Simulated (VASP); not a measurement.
# W in VASP: notebook, part 2 of 2

VASP 6.6.1. The steps go on from the part before.

### 4 Single point, PBE

INCAR reads:

```
ALGO = Normal
DIPOL = 0.5 0.5 0.500
EDIFF = 1E-6
ENCUT = 520
GGA = PE
IDIPOL = 3
ISIF = 2
ISMEAR = -1
LASPH = T
LCHARG = T
LDIPOL = T
LELF = T
LREAL = F
LVACPOTAV = T
LVHAR = T
LWAVE = F
NBANDS = 28
NELM = 80
PREC = Accurate
SIGMA = 0.1
```

KPOINTS reads:

```
k-points
0
Gamma
  13 13 1
```

POSCAR reads:

```
W
1.0
    2.7570193921      0.0000000000      0.0000000000
   -0.9190064640      2.5993428107      0.0000000000
    0.0000000000      0.0000000000     20.5022000000
W
3
Direct
    0.0000000000      0.0000000000      0.3935330048
    0.5000000000      0.5000000000      0.4999999982
    0.0000000000      0.0000000000      0.6064669970
```

Potentials or basis: VASP PAW PBE potentials, release 64 (W_sv).

The run is started by

```sh
cat potpaw_PBE.64/W_sv/POTCAR > POTCAR
mpirun -np 1 vasp_std > vasp.out
```

OUTCAR:

```text
EDIFF = 1E-6
   ENCUT = 520
   GGA = PE
   ISIF = 2
   ISMEAR = -1
   LASPH = T
   LREAL = F
   NELM = 80
   PREC = Accurate

 ion  position               nearest neighbor table
   1  0.000  0.000  0.394-   2 2.70   2 2.70   2 3.14   2 3.14
   2  0.500  0.500  0.500-   1 2.70   1 2.70   3 2.70   3 2.70   1 3.14   1 3.14   3 3.14   3 3.14

   3  0.000  0.000  0.606-   2 2.70   2 2.70   2 3.14   2 3.14

  LATTYP: Found a base centered orthorhombic cell.
 ALAT       =     3.1835317764
 B/A-ratio  =     1.4142135624
 C/A-ratio  =     6.4400802128

  Lattice vectors:

 A1 = (   2.7570193921,   0.0000000000,   0.0000000000)
 A2 = (  -0.9190064640,   2.5993428107,   0.0000000000)
 A3 = (   0.0000000000,   0.0000000000,  20.5022000000)

Analysis of symmetry for initial positions (statically):
=====================================================================
 Subroutine PRICEL returns:
 Original cell was already a primitive cell.

 Routine SETGRP: Setting up the symmetry group for a
 base centered orthorhombic supercell.

 Subroutine GETGRP returns: Found  8 space group operations
 (whereof  8 operations were pure point group operations)
 out of a pool of  8 trial point group operations.

The static configuration has the point symmetry D_2h.

Analysis of symmetry for dynamics (positions and initial velocities):
=====================================================================
 Subroutine PRICEL returns:
 Original cell was already a primitive cell.

 Routine SETGRP: Setting up the symmetry group for a
 base centered orthorhombic supercell.

 Subroutine GETGRP returns: Found  8 space group operations
 (whereof  8 operations were pure point group operations)
 out of a pool of  8 trial point group operations.

The dynamic configuration has the point symmetry D_2h.

 Subroutine INISYM returns: Found  8 space group operations
 (whereof  8 operations are pure point group operations),
 and found     1 'primitive' translations

----------------------------------------------------------------------------------------

                                     Primitive cell

  volume of cell :     146.9278

  direct lattice vectors                    reciprocal lattice vectors
     2.757019392  0.000000000  0.000000000     0.362710543  0.128237542  0.000000000
    -0.919006464  2.599342811  0.000000000     0.000000000  0.384712627  0.000000000
     0.000000000  0.000000000 20.502200000     0.000000000  0.000000000  0.048775253

  length of vectors
     2.757019392  2.757019392 20.502200000     0.384712627  0.384712627  0.048775253

  position of ions in fractional coordinates (direct lattice)
     0.000000000  0.000000000  0.393533005
     0.500000000  0.500000000  0.499999998
     0.000000000  0.000000000  0.606466997

  ion indices of the primitive-cell ions
   primitive index   ion index
                 1           1
                 2           2
                 3           3

----------------------------------------------------------------------------------------

 KPOINTS: k-points

Automatic generation of k-mesh.
 Grid dimensions read from file:
 generate k-points for:   13   13    1

 Generating k-lattice:

  Cartesian coordinates                     Fractional coordinates (reciprocal lattice)
     0.027900811  0.009864426  0.000000000     0.076923077  0.000000000  0.000000000
     0.000000000  0.029593279  0.000000000     0.000000000  0.076923077  0.000000000
     0.000000000  0.000000000  0.048775253     0.000000000  0.000000000  1.000000000

  Length of vectors
     0.029593279  0.029593279  0.048775253

  Shift w.r.t. Gamma in fractional coordinates (k-lattice)
     0.000000000  0.000000000  0.000000000

 Subroutine IBZKPT returns following result:
 ===========================================

 Found     49 irreducible k-points:

 Following reciprocal coordinates:
            Coordinates               Weight
  0.000000  0.000000  0.000000      1.000000
  0.076923 -0.000000  0.000000      4.000000
  0.153846  0.000000  0.000000      4.000000
  0.230769  0.000000  0.000000      4.000000
  0.307692  0.000000  0.000000      4.000000
  0.384615  0.000000  0.000000      4.000000
[... 16 lines left out ...]
  0.384615  0.153846  0.000000      4.000000
  0.461538  0.153846  0.000000      4.000000
 [... further k-points ...]
   k-points           NKPTS =     49   k-points in BZ     NKDIM =     49   number of bands    NBANDS=     28
   number of dos      NEDOS =    301   number of ions     NIONS =      3
   total plane-waves  NPLWV =  92160
   dimension x,y,z NGX =    24 NGY =   24 NGZ =  160
   dimension x,y,z NGXF=    48 NGYF=   48 NGZF=  320
   ions per type =               3
   NGX,Y,Z   is equivalent  to a cutoff of  14.47, 14.47, 12.97 a.u.
   NGXF,Y,Z  is equivalent  to a cutoff of  28.94, 28.94, 25.95 a.u.
 SYSTEM =  unknown system
   PREC   = accura    normal or accurate (medium, high low for compatibility)
   ISTART =      0    job   : 0-new  1-cont  2-samecut
   ICHARG =      2    charge: 1-file 2-atom 10-const
   ISPIN  =      1    spin polarized calculation?
   LNONCOLLINEAR =      F non collinear calculations
   LSORBIT =      F    spin-orbit coupling
   LASPH  =      T    aspherical Exc in radial PAW
   ENCUT  =  520.0 eV  38.22 Ry    6.18 a.u.   5.13  5.13 38.12*2*pi/ulx,y,z
   NELM   =     80;   NELMIN=  2; NELMDL= -5     # of ELM steps
   EDIFF  = 0.1E-05   stopping-criterion for ELM
   LREAL  =      F    real-space projection
   EDIFFG = 0.1E-04   stopping-criterion for IOM
   NSW    =      0    number of steps for IOM
   IBRION =     -1    ionic relax: 0-MD 1-quasi-New 2-CG
   NFREE  =      0    steps in history (QN), initial steepest desc. (CG)
   ISIF   =      2    stress and relaxation
   ISYM   =      2    0-nonsym 1-usesym 2-fastsym
   POTIM  = 0.5000    time-step for ionic-motion
   TEBEG  =    0.0;   TEEND  =   0.0 temperature during run
   PSTRESS=    0.0 pullay stress
   NELECT =      42.0000    total number of electrons
   NUPDOWN=      -1.0000    fix difference up-down
   EMIN   =  10.00;   EMAX   =-10.00  energy-range for DOS
   EFERMI =   0.00;   METHOD = LEGACY
   ISMEAR =    -1;   SIGMA  =   0.10  broadening in eV -4-tet -1-fermi 0-gaus
   EFERMI_NEDOS =   21; number of points for ismear=-14 and -15
   IALGO  =     38    algorithm
   IMIX   =      4    mixing-type and parameters
     AMIX     =   0.40;   BMIX     =  1.00
     AMIX_MAG =   1.60;   BMIX_MAG =  1.00
  volume/ion in A,a.u.               =      48.98       330.51
  Fermi-wavevector in a.u.,A,eV,Ry     =   1.078425  2.037928 15.823585  1.163001
  Thomas-Fermi vector in A             =   2.214363
   LORBIT       =      0    0 simple, 1 ext, 2 COOP (PROOUT), +10 PAW based schemes
   GGA     = PE    functional components
   LHFCALC =     F    Hartree Fock is set to
   AEXX    =    0.0000 exact exchange contribution
   IVDW    =     0    specifies the selected vdW correction
   LEPSILON=     F    determine dielectric tensor
   LRPA    =     F    only Hartree local field effects (RPA)
 non-spin polarized calculation
  energy-cutoff  :      520.00
  volume of cell :      146.93
 maximum number of plane-waves:      3988
 NGX is ok and might be reduce to    24

 dipolmoment           0.000000      0.000000      0.000000 electrons x Angstroem

 number of electron      41.9999998 magnetization

 dipolmoment           0.000000      0.000000     -0.000000 electrons x Angstroem

 Free energy of the ion-electron system (eV)
  ---------------------------------------------------
  ext. energy  EPLUGINS =         0.00000000
  ---------------------------------------------------
  free energy    TOTEN  =       -35.91409587 eV

  energy without entropy =      -35.82569434  energy(sigma->0) =      -35.86989510

 E-fermi :   0.4920     XC(G=0):  -5.4571

 val. band max:        0.4675266984   @ k =  -0.4615   0.4615   0.0000
 cond. band min:       0.5082216607   @ k =   0.4615   0.3077   0.0000
 fundamental gap:      0.0406949623
 Fermi energy:         0.4919600739

 k-point     1 :       0.0000    0.0000    0.0000
  band No.  band energies     occupation
      1     -73.6481      2.00000
      2     -73.4764      2.00000
      3     -73.4577      2.00000
      4     -38.3490      2.00000
      5     -37.8529      2.00000
      6     -37.6060      2.00000
[... 733 lines left out ...]
     27       4.5207      0.00000
     28       5.9981      0.00000

 [... further k-points ...]

------------------------ aborting loop because EDIFF is reached ----------------------------------------

  FORCE on cell =-STRESS in cart. coord.  units (eV):
  Direction    XX          YY          ZZ          XY          YZ          ZX
  --------------------------------------------------------------------------------------
  -------------------------------------------------------------------------------------
  Total       -3.2310052     -3.7809628      0.1120829     -0.7777575      0.0000000      0.0000000
  in kB      -35.2325759    -41.2296021      1.2222107     -8.4810758      0.0000000      0.0000000
  external PRESSURE =     -25.0799891 kB  Pullay stress =       0.0000000 kB

 VOLUME and BASIS-vectors are now :
 -----------------------------------------------------------------------------
  energy-cutoff  :      520.00
  volume of cell :      146.93
      direct lattice vectors                 reciprocal lattice vectors
     2.757019392  0.000000000  0.000000000     0.362710543  0.128237542  0.000000000
    -0.919006464  2.599342811  0.000000000     0.000000000  0.384712627  0.000000000
     0.000000000  0.000000000 20.502200000     0.000000000  0.000000000  0.048775253

 POSITION                                       TOTAL-FORCE (eV/Angst)
 -----------------------------------------------------------------------------------
      0.00000      0.00000      8.06829         0.000000      0.000000     -0.033115
      0.91901      1.29967     10.25110         0.000000      0.000000      0.000000
      0.00000      0.00000     12.43391        -0.000000     -0.000000      0.033115
 -----------------------------------------------------------------------------------
    total drift:                                0.000000      0.000000      0.000001

  FREE ENERGIE OF THE ION-ELECTRON SYSTEM (eV)
  ---------------------------------------------------
  free  energy   TOTEN  =       -35.9140958674 eV

  energy  without entropy=      -35.8256943361  energy(sigma->0) =      -35.86989510

 vacuum level on the upper side and lower side of the slab         5.336         5.336
```

OSZICAR:

```text
N       E                     dE             d eps       ncg     rms          rms(c)
DAV:   1     0.444641776941E+03    0.44464E+03   -0.27054E+04  3416   0.141E+03
DAV:   2    -0.222650340986E+02   -0.46691E+03   -0.46004E+03  3292   0.430E+02
DAV:   3    -0.377035690355E+02   -0.15439E+02   -0.14939E+02  3364   0.811E+01
[... 14 lines left out ...]
DAV:  18    -0.359140742059E+02   -0.87246E-05   -0.23271E-06  2248   0.567E-03    0.263E-03
DAV:  19    -0.359140878279E+02   -0.13622E-04   -0.82369E-07  2128   0.207E-03    0.114E-03
DAV:  20    -0.359140927603E+02   -0.49324E-05   -0.27894E-07  1912   0.222E-03    0.663E-04
DAV:  21    -0.359140954581E+02   -0.26978E-05   -0.19443E-07  1944   0.956E-04    0.319E-04
DAV:  22    -0.359140958674E+02   -0.40926E-06   -0.22650E-08  1588   0.383E-04
   1 F= -.35914096E+02 E0= -.35869895E+02  d E =-.884015E-01
```

Run time: 2.9 min. Hardware: 1 thread of Intel Xeon 6975P-C (Granite Rapids), shared host; peak memory 0.37 GiB.

Results:

```yaml
Free_energy: -35.9141 eV
Largest_force: 0.033 eV/Å
Band_gap_on_the_k_mesh: zero (bands 21 and 22 overlap by 1.78 eV)
```

Forces on the atoms (eV/Å):
```
W    0.000  0.000 -0.033
W    0.000  0.000  0.000
W    0.000  0.000  0.033
```

Caveat: spin-orbit coupling is left out, which moves the levels of the heavy elements.

### 5 Single point, PBE

INCAR reads:

```
SYSTEM = W
ALGO = Normal ; DIPOL = 0.5 0.5 0.500
EDIFF = 1E-6 ; ENCUT = 520
GGA = PE ; IDIPOL = 3
ISIF = 2 ; ISMEAR = -1
LASPH = .TRUE. ; LCHARG = .TRUE.
LDIPOL = .TRUE. ; LELF = .TRUE.
LREAL = .FALSE. ; LVACPOTAV = .TRUE.
LVHAR = .TRUE. ; LWAVE = .FALSE.
NBANDS = 28 ; NELM = 80
PREC = Accurate ; SIGMA = 0.1
```

KPOINTS reads:

```
k-points
0
G
  13 13 1
  0 0 0
```

POSCAR is that of step 4.

The run is started by

```sh
cat potpaw_PBE.64/W_sv/POTCAR > POTCAR
mpirun -np 1 vasp_std > vasp.out
```

Run time: 2.6 min. Hardware: 1 thread of Intel Xeon 6975P-C (Granite Rapids), shared host; peak memory 0.37 GiB.

The run converged. Its results:

| Property | Result |
| --- | --- |
| Free energy | -35.9141 eV |
| Largest force | 0.033 eV/Å |
| Band gap on the k mesh | zero (bands 21 and 22 overlap by 1.78 eV) |

Forces on the atoms (eV/Å):
```
W    0.000  0.000 -0.033
W    0.000  0.000  0.000
W    0.000  0.000  0.033
```

Levels at points of the mesh, in eV from the Fermi level:
| k point | band 17 | band 18 | band 19 | band 20 | band 21 | band 22 | band 23 | band 24 | band 25 | band 26 |
| --- | --- | --- | --- | --- | --- | --- | --- | --- | --- | --- |
| (0.00, 0.00, 0.00) | -2.06 | -1.45 | -1.26 | -1.04 | -0.64 | -0.55 | 0.75 | 1.82 | 2.03 | 2.06 |

Caveat: spin-orbit coupling is left out, which moves the levels of the heavy elements.

### 6 The runs side by side

```tsv
task	cell	gap on the mesh (eV)	largest force (eV/Å)
relaxation of the atoms	atoms relaxed from a = 2.757, b = 2.757, c = 20.502 Å, angles 90.0, 90.0, 109.5°, 3 atoms, atomic positions A	none	0.01
relaxation of the atoms	atoms relaxed from a = 2.757, b = 2.757, c = 20.502 Å, angles 90.0, 90.0, 109.5°, 3 atoms, atomic positions B	none	-
single point	a = 2.757, b = 2.757, c = 20.502 Å, angles 90.0, 90.0, 109.5°, 3 atoms, atomic positions B	none	0.03
```

Alike in all rows: level PBE; potentials or basis VASP PAW PBE potentials, release 64 (W_sv); no spin polarisation; k mesh 13 × 13 × 1; cutoff (eV) 520; smearing fermi-dirac 0.1 eV.

Caveats: spin-orbit coupling is left out, which moves the levels of the heavy elements.

Total energies depend on the potentials used, so only differences within one code and one set of settings carry meaning.

The gap in the log of VASP goes by the Fermi energy; the results here count the filled bands.